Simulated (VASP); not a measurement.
# Si2Mo (I4/mmm) in VASP: notebook

Aim: see how the results for Si2Mo move with the level of theory and the settings. Levels: BLYP, r2SCAN. Tasks: single point.

Everything below comes from runs of VASP 6.6.1. Logs are shortened: lines on timing, memory, paths and dates and some standing lists are left out, and cuts for length are marked.

### Step 1. The cell of the first run

The structure is tetragonal, space group I4/mmm (No. 139). The conventional cell has a = 3.277 Å, b = 3.277 Å, c = 7.961 Å, α = 90.00°, β = 90.00°, γ = 90.00°. Within 3.5 Å of Mo (site symmetry 4/mmm) lie 10 Si at 2.66 to 2.68 Å and 4 Mo at 3.28 Å. Within 3.4 Å of Si (site symmetry 4mm) lie 9 Si at 2.60 to 3.28 Å and 5 Mo at 2.66 to 2.68 Å.

### Step 2. Single point, BLYP

INCAR

```
SYSTEM = Si2Mo
PREC = Accurate
ENCUT = 520
EDIFF = 1E-6
ISMEAR = -1
SIGMA = 0.05
LREAL = .False.
LASPH = .True.
NELM = 60
ALGO = Normal
ISIF = 2
LWAVE = .False.
LCHARG = .False.
GGA = B5
ALDAX = 1.0
AGGAX = 1.0
AGGAC = 1.0
ALDAC = 0.0
NBANDS = 18
```

KPOINTS

```
Automatic mesh
0
Gamma
  12 12 12
  0 0 0
```

POSCAR

```
Si2Mo
1.0
   -1.6384707419      1.6384707419      3.9806434500
    1.6384707419     -1.6384707419      3.9806434500
    1.6384707419      1.6384707419     -3.9806434500
Mo Si
1 2
Direct
    0.0000000000      0.0000000000      0.0000000000
    0.6634659105      0.6634659105      0.0000000000
    0.3365340895      0.3365340895      0.0000000000
```

Potentials or basis: VASP PAW PBE potentials, release 64 (Mo_sv, Si).

Run with:

```
> cat potpaw_PBE.64/Mo_sv/POTCAR potpaw_PBE.64/Si/POTCAR > POTCAR
> mpirun -np 1 vasp_std > vasp.out
```

OUTCAR:

```text
SYSTEM = Si2Mo
   PREC = Accurate
   ENCUT = 520
   EDIFF = 1E-6
   ISMEAR = -1
   LREAL = .False.
   LASPH = .True.
   NELM = 60
   ISIF = 2
   GGA = B5

 ion  position               nearest neighbor table
   1  0.000  0.000  0.000-   2 2.66   2 2.66   2 2.66   3 2.66   2 2.66   3 2.66   3 2.66   3 2.66
                             2 2.68   3 2.68
   2  0.663  0.663  0.000-   3 2.60   1 2.66   1 2.66   1 2.66   1 2.66   1 2.68   3 2.70   3 2.70
                             3 2.70   3 2.70
   3  0.337  0.337  0.000-   2 2.60   1 2.66   1 2.66   1 2.66   1 2.66   1 2.68   2 2.70   2 2.70
                             2 2.70   2 2.70

  LATTYP: Found a body centered tetragonal cell.
 ALAT       =     3.2769414838
 C/A-ratio  =     2.4294870505

  Lattice vectors:

 A1 = (  -1.6384707419,   1.6384707419,   3.9806434500)
 A2 = (   1.6384707419,  -1.6384707419,   3.9806434500)
 A3 = (   1.6384707419,   1.6384707419,  -3.9806434500)

Analysis of symmetry for initial positions (statically):
=====================================================================
 Subroutine PRICEL returns:
 Original cell was already a primitive cell.

 Routine SETGRP: Setting up the symmetry group for a
 body centered tetragonal supercell.

 Subroutine GETGRP returns: Found 16 space group operations
 (whereof 16 operations were pure point group operations)
 out of a pool of 16 trial point group operations.

The static configuration has the point symmetry D_4h.

Analysis of symmetry for dynamics (positions and initial velocities):
=====================================================================
 Subroutine PRICEL returns:
 Original cell was already a primitive cell.

 Routine SETGRP: Setting up the symmetry group for a
 body centered tetragonal supercell.

 Subroutine GETGRP returns: Found 16 space group operations
 (whereof 16 operations were pure point group operations)
 out of a pool of 16 trial point group operations.

The dynamic configuration has the point symmetry D_4h.

 Subroutine INISYM returns: Found 16 space group operations
 (whereof 16 operations are pure point group operations),
 and found     1 'primitive' translations

----------------------------------------------------------------------------------------

                                     Primitive cell

  volume of cell :      42.7455

  direct lattice vectors                    reciprocal lattice vectors
    -1.638470742  1.638470742  3.980643450     0.000000000  0.305162605  0.125607834
     1.638470742 -1.638470742  3.980643450     0.305162605  0.000000000  0.125607834
     1.638470742  1.638470742 -3.980643450     0.305162605  0.305162605  0.000000000

  length of vectors
     4.605941274  4.605941274  4.605941274     0.330002339  0.330002339  0.431565095

  position of ions in fractional coordinates (direct lattice)
     0.000000000  0.000000000  0.000000000
     0.663465911  0.663465911  0.000000000
     0.336534089  0.336534089  0.000000000

  ion indices of the primitive-cell ions
   primitive index   ion index
                 1           1
                 2           2
                 3           3

----------------------------------------------------------------------------------------

 KPOINTS: Automatic mesh

Automatic generation of k-mesh.
 Grid dimensions read from file:
 generate k-points for:   12   12   12

 Generating k-lattice:

  Cartesian coordinates                     Fractional coordinates (reciprocal lattice)
     0.000000000  0.025430217  0.010467319     0.083333333  0.000000000  0.000000000
     0.025430217  0.000000000  0.010467319     0.000000000  0.083333333  0.000000000
     0.025430217  0.025430217  0.000000000     0.000000000  0.000000000  0.083333333

  Length of vectors
     0.027500195  0.027500195  0.035963758

  Shift w.r.t. Gamma in fractional coordinates (k-lattice)
     0.000000000  0.000000000  0.000000000

 Subroutine IBZKPT returns following result:
 ===========================================

 Found    163 irreducible k-points:

 Following reciprocal coordinates:
            Coordinates               Weight
  0.000000  0.000000  0.000000      1.000000
  0.083333 -0.000000  0.000000      8.000000
  0.166667 -0.000000  0.000000      8.000000
  0.250000  0.000000  0.000000      8.000000
  0.333333  0.000000 -0.000000      8.000000
  0.416667  0.000000  0.000000      8.000000
[... 16 lines left out ...]
  0.500000  0.166667  0.000000     16.000000
 -0.416667  0.166667  0.000000     16.000000
 [... further k-points ...]
   k-points           NKPTS =    163   k-points in BZ     NKDIM =    163   number of bands    NBANDS=     18
   number of dos      NEDOS =    301   number of ions     NIONS =      3
   total plane-waves  NPLWV =  46656
   dimension x,y,z NGX =    36 NGY =   36 NGZ =   36
   dimension x,y,z NGXF=    72 NGYF=   72 NGZF=   72
   ions per type =               1   2
   NGX,Y,Z   is equivalent  to a cutoff of  12.99, 12.99, 12.99 a.u.
   NGXF,Y,Z  is equivalent  to a cutoff of  25.99, 25.99, 25.99 a.u.
 SYSTEM =  Si2Mo
   PREC   = accura    normal or accurate (medium, high low for compatibility)
   ISTART =      0    job   : 0-new  1-cont  2-samecut
   ICHARG =      2    charge: 1-file 2-atom 10-const
   ISPIN  =      1    spin polarized calculation?
   LNONCOLLINEAR =      F non collinear calculations
   LSORBIT =      F    spin-orbit coupling
   LASPH  =      T    aspherical Exc in radial PAW
   ENCUT  =  520.0 eV  38.22 Ry    6.18 a.u.   8.56  8.56  8.56*2*pi/ulx,y,z
   NELM   =     60;   NELMIN=  2; NELMDL= -5     # of ELM steps
   EDIFF  = 0.1E-05   stopping-criterion for ELM
   LREAL  =      F    real-space projection
   EDIFFG = 0.1E-04   stopping-criterion for IOM
   NSW    =      0    number of steps for IOM
   IBRION =     -1    ionic relax: 0-MD 1-quasi-New 2-CG
   NFREE  =      0    steps in history (QN), initial steepest desc. (CG)
   ISIF   =      2    stress and relaxation
   ISYM   =      2    0-nonsym 1-usesym 2-fastsym
   POTIM  = 0.5000    time-step for ionic-motion
   TEBEG  =    0.0;   TEEND  =   0.0 temperature during run
   PSTRESS=    0.0 pullay stress
   NELECT =      22.0000    total number of electrons
   NUPDOWN=      -1.0000    fix difference up-down
   EMIN   =  10.00;   EMAX   =-10.00  energy-range for DOS
   EFERMI =   0.00;   METHOD = LEGACY
   ISMEAR =    -1;   SIGMA  =   0.05  broadening in eV -4-tet -1-fermi 0-gaus
   EFERMI_NEDOS =   21; number of points for ismear=-14 and -15
   IALGO  =     38    algorithm
   IMIX   =      4    mixing-type and parameters
     AMIX     =   0.40;   BMIX     =  1.00
     AMIX_MAG =   1.60;   BMIX_MAG =  1.00
  volume/ion in A,a.u.               =      14.25        96.15
  Fermi-wavevector in a.u.,A,eV,Ry     =   1.311955  2.479235 23.418690  1.721225
  Thomas-Fermi vector in A             =   2.442380
   LORBIT       =      0    0 simple, 1 ext, 2 COOP (PROOUT), +10 PAW based schemes
   GGA     = B5    functional components
   LHFCALC =     F    Hartree Fock is set to
   AEXX    =    0.0000 exact exchange contribution
   IVDW    =     0    specifies the selected vdW correction
   LEPSILON=     F    determine dielectric tensor
   LRPA    =     F    only Hartree local field effects (RPA)
 non-spin polarized calculation
  energy-cutoff  :      520.00
  volume of cell :       42.75
 maximum number of plane-waves:      1172
 NGX is ok and might be reduce to    36

 number of electron      21.9999999 magnetization

 Free energy of the ion-electron system (eV)
  ---------------------------------------------------
  ext. energy  EPLUGINS =         0.00000000
  ---------------------------------------------------
  free energy    TOTEN  =       -19.34432733 eV

  energy without entropy =      -19.34181659  energy(sigma->0) =      -19.34307196

 E-fermi :  11.7930     XC(G=0): -11.4984

 val. band max:       11.7705817612   @ k =  -0.1667  -0.2500   0.1667
 cond. band min:      11.8028516809   @ k =   0.5000   0.5000   0.3333
 fundamental gap:      0.0322699197
 Fermi energy:        11.7929716785

 k-point     1 :       0.0000    0.0000    0.0000
  band No.  band energies     occupation
      1     -48.7671      2.00000
      2     -22.9981      2.00000
      3     -22.9681      2.00000
      4     -22.9681      2.00000
      5      -1.0017      2.00000
      6       5.9172      2.00000
[... 10 lines left out ...]
     17      16.6172      0.00000
     18      16.6172      0.00000

 k-point     2 :       0.0833   -0.0000    0.0000
  band No.  band energies     occupation
      1     -48.7662      2.00000
      2     -22.9971      2.00000
      3     -22.9814      2.00000
      4     -22.9669      2.00000
      5      -0.8831      2.00000
      6       5.8975      2.00000
[... 10 lines left out ...]
     17      16.7001      0.00000
     18      17.4299      0.00000

 k-point     3 :       0.1667   -0.0000    0.0000
  band No.  band energies     occupation
      1     -48.7638      2.00000
      2     -23.0175      2.00000
      3     -22.9944      2.00000
      4     -22.9635      2.00000
      5      -0.5331      2.00000
      6       5.7723      2.00000
[... 10 lines left out ...]
     17      17.2274      0.00000
     18      18.9443      0.00000

 k-point     4 :       0.2500    0.0000    0.0000
  band No.  band energies     occupation
      1     -48.7604      2.00000
      2     -23.0665      2.00000
      3     -22.9908      2.00000
      4     -22.9589      2.00000
      5       0.0316      2.00000
      6       5.3607      2.00000
[... 375 lines left out ...]
      4     -22.9803      2.00000
      5       2.2260      2.00000
      6       3.6211      2.00000
[... 10 lines left out ...]
     17      19.0318      0.00000
     18      20.3902      0.00000

 k-point    23 :       0.5000    0.1667    0.0000
  band No.  band energies     occupation
      1     -48.7505      2.00000
      2     -23.1557      2.00000
      3     -22.9961      2.00000
      4     -22.9783      2.00000
      5       2.6002      2.00000
      6       3.2874      2.00000
[... 10 lines left out ...]
     17      19.0566      0.00000
     18      20.2898      0.00000

 k-point    24 :      -0.4167    0.1667    0.0000
  band No.  band energies     occupation
      1     -48.7515      2.00000
      2     -23.1430      2.00000
      3     -22.9975      2.00000
      4     -22.9784      2.00000
      5       1.7395      2.00000
      6       4.2296      2.00000
[... 10 lines left out ...]
     17      18.8074      0.00000
     18      19.5960      0.00000

 [... further k-points ...]
[... 5 lines left out ...]
  --------------------------------------------------------------------------------------
  -------------------------------------------------------------------------------------
  Total        0.1971269      0.1971269      0.2260800      0.0000000      0.0000000      0.0000000
  in kB        7.3886612      7.3886612      8.4738766      0.0000000      0.0000000      0.0000000
  external PRESSURE =       7.7503997 kB  Pullay stress =       0.0000000 kB

 VOLUME and BASIS-vectors are now :
 -----------------------------------------------------------------------------
  energy-cutoff  :      520.00
  volume of cell :       42.75
      direct lattice vectors                 reciprocal lattice vectors
    -1.638470742  1.638470742  3.980643450     0.000000000  0.305162605  0.125607834
     1.638470742 -1.638470742  3.980643450     0.305162605  0.000000000  0.125607834
     1.638470742  1.638470742 -3.980643450     0.305162605  0.305162605  0.000000000

 POSITION                                       TOTAL-FORCE (eV/Angst)
 -----------------------------------------------------------------------------------
      0.00000      0.00000      0.00000        -0.000000     -0.000000      0.000000
      0.00000      0.00000      5.28204         0.000000      0.000000      0.007214
      0.00000      0.00000      2.67924        -0.000000     -0.000000     -0.007214
 -----------------------------------------------------------------------------------
    total drift:                               -0.000000     -0.000000      0.000000

  FREE ENERGIE OF THE ION-ELECTRON SYSTEM (eV)
  ---------------------------------------------------
  free  energy   TOTEN  =       -19.3443273291 eV

  energy  without entropy=      -19.3418165865  energy(sigma->0) =      -19.34307196
```

Wall time 1.7 min (1 thread of Intel Xeon Platinum 8488C (Sapphire Rapids), shared host); peak memory 0.27 GiB.

What came out:

- Free energy: -19.3443 eV
- Pressure: 0.8 GPa
- Largest force: 0.007 eV/Å
- Band gap on the k mesh: zero (bands 11 and 12 overlap by 0.83 eV)

Forces in eV/Å, atoms in the order of the input:
```
Mo   0.000  0.000  0.000
Si   0.000  0.000  0.007
Si   0.000  0.000 -0.007
```

Caveat: the PAW data sets were made with another functional, which shifts forces and pressure a little.

### Step 3. Single point, r2SCAN

This run uses another cell than the first one, of 13.36 Å³/atom.

POSCAR

```
Si2Mo
1.0
   -1.6009276521      1.6009276521      3.9093167989
    1.6009276521     -1.6009276521      3.9093167989
    1.6009276521      1.6009276521     -3.9093167989
Mo Si
1 2
Direct
    0.0000000000      0.0000000000      0.0000000000
    0.6646637525      0.6646637525      0.0000000000
    0.3353362475      0.3353362475      0.0000000000
```

INCAR.step1

```
SYSTEM = Si2Mo
PREC     = Accurate       ! precision mode
ENCUT    = 520            ! plane-wave cutoff, eV
ISMEAR   = -1             ! smearing method
SIGMA    = 0.05           ! smearing width, eV
LREAL    = .FALSE.        ! projectors in reciprocal space
LASPH    = .TRUE.         ! aspherical terms in the spheres
NELM     = 80             ! most SCF steps
NBANDS   = 18             ! bands
GGA      = PE             ! functional
ALGO     = Normal         ! electronic algorithm
EDIFF    = 1E-4           ! SCF threshold, eV
LWAVE    = .TRUE.         ! write WAVECAR
LCHARG   = .FALSE.        ! write CHGCAR
```

INCAR.step2

```
SYSTEM = Si2Mo
PREC     = Accurate       ! precision mode
ENCUT    = 520            ! plane-wave cutoff, eV
EDIFF    = 1E-6           ! SCF threshold, eV
ISMEAR   = -1             ! smearing method
SIGMA    = 0.05           ! smearing width, eV
LREAL    = .FALSE.        ! projectors in reciprocal space
LASPH    = .TRUE.         ! aspherical terms in the spheres
NELM     = 80             ! most SCF steps
ALGO     = Normal         ! electronic algorithm
ISIF     = 2              ! what is computed and relaxed
LWAVE    = .FALSE.        ! write WAVECAR
LCHARG   = .TRUE.         ! write CHGCAR
METAGGA  = R2SCAN         ! meta-GGA
LMIXTAU  = .TRUE.       
LELF     = .TRUE.         ! ELF
LVHAR    = .TRUE.       
NBANDS   = 18             ! bands
ISTART   = 1
```

KPOINTS

```
regular mesh
0
G
  12 12 12
  0 0 0
```

Potentials or basis: VASP PAW PBE potentials, release 64 (Mo_sv, Si).

Run with:

```
> cat potpaw_PBE.64/Mo_sv/POTCAR potpaw_PBE.64/Si/POTCAR > POTCAR
> cp INCAR.step1 INCAR
> mpirun -np 1 vasp_std > vasp.out
> cp INCAR.step2 INCAR
> mpirun -np 1 vasp_std > vasp.out
```

It took 5.5 min on 1 thread of Intel Xeon Platinum 8488C (Sapphire Rapids), shared host; peak memory 0.28 GiB.

The run converged. Its results:

- Free energy: -45.0166 eV
- Pressure: 0.4 GPa
- Largest force: 0.008 eV/Å
- Band gap on the k mesh: zero (bands 11 and 12 overlap by 1.02 eV)

Forces in eV/Å, atoms in the order of the input:
```
Mo   0.000  0.000  0.000
Si   0.000  0.000  0.008
Si   0.000  0.000 -0.008
```

Levels at points of the mesh, in eV from the Fermi level:
| k point | band 7 | band 8 | band 9 | band 10 | band 11 | band 12 | band 13 | band 14 | band 15 | band 16 |
| --- | --- | --- | --- | --- | --- | --- | --- | --- | --- | --- |
| (0.00, 0.00, 0.00) | -3.45 | -3.10 | -2.79 | -2.79 | 0.36 | 3.43 | 3.49 | 3.68 | 3.68 | 4.45 |
| (0.50, 0.00, 0.00) | -5.20 | -4.81 | -2.77 | -2.65 | -0.54 | 2.54 | 3.28 | 4.48 | 4.49 | 5.83 |
| (0.50, 0.50, 0.00) | -6.01 | -5.35 | -4.70 | -3.23 | -1.38 | 2.61 | 3.04 | 3.46 | 3.62 | 5.01 |
| (0.50, 0.50, 0.50) | -3.63 | -2.25 | -0.59 | -0.59 | -0.55 | -0.55 | 0.51 | 5.17 | 5.82 | 6.55 |

Caveat: the PAW data sets were made with another functional, which shifts forces and pressure a little.

The gap in the log of VASP goes by the Fermi energy; the results here count the filled bands.